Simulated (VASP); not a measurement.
Input of a VASP 6.6.1 run:

File INCAR:

```
PREC = Accurate
ENCUT = 600
EDIFF = 1E-6
ISMEAR = 0
SIGMA = 0.02
LREAL = F
LASPH = T
NELM = 120
ALGO = Normal
ISIF = 2
LWAVE = F
LCHARG = F
GGA = PE
IVDW = 12
NBANDS = 28
GGA_COMPAT = F
```

KPOINTS

```
regular mesh
0
Gamma
  6 6 6
```

File POSCAR:

```
BaZrO3
1.0
    4.2028681589      0.0000000000      0.0000000000
    0.0000000000      4.2028681589      0.0000000000
    0.0000000000      0.0000000000      4.2028681589
Ba Zr O
1 1 3
Direct
    0.0000000000      0.0000000000      0.0000000000
    0.5000000000      0.5000000000      0.5000000000
    0.5000000000      0.5000000000      0.0000000000
    0.0000000000      0.5000000000      0.5000000000
    0.5000000000      0.0000000000      0.5000000000
```

Potentials or basis: VASP PAW PBE potentials, release 64 (Ba_sv, Zr_sv, O).

Command:

```console
$ cat potpaw_PBE.64/Ba_sv/POTCAR potpaw_PBE.64/Zr_sv/POTCAR potpaw_PBE.64/O/POTCAR > POTCAR
$ mpirun -np 1 vasp_std > vasp.out
```

(1) Estimate the pressure.

(2) Estimate the dispersion energy per atom.

(3) Predict the band gap on the k mesh.

## Answers

(1) 0.9 GPa.

(2) -0.244 eV.

(3) 3.17 eV (least direct gap 3.41 eV).

Caveat: spin-orbit coupling is left out, which moves the levels of the heavy elements.

The PBE+D3(BJ) single point behind this (5 atoms in its input) took 34 s of wall time on one MPI rank of Intel Xeon 8481C. The host was shared with other jobs, which can slow a run.
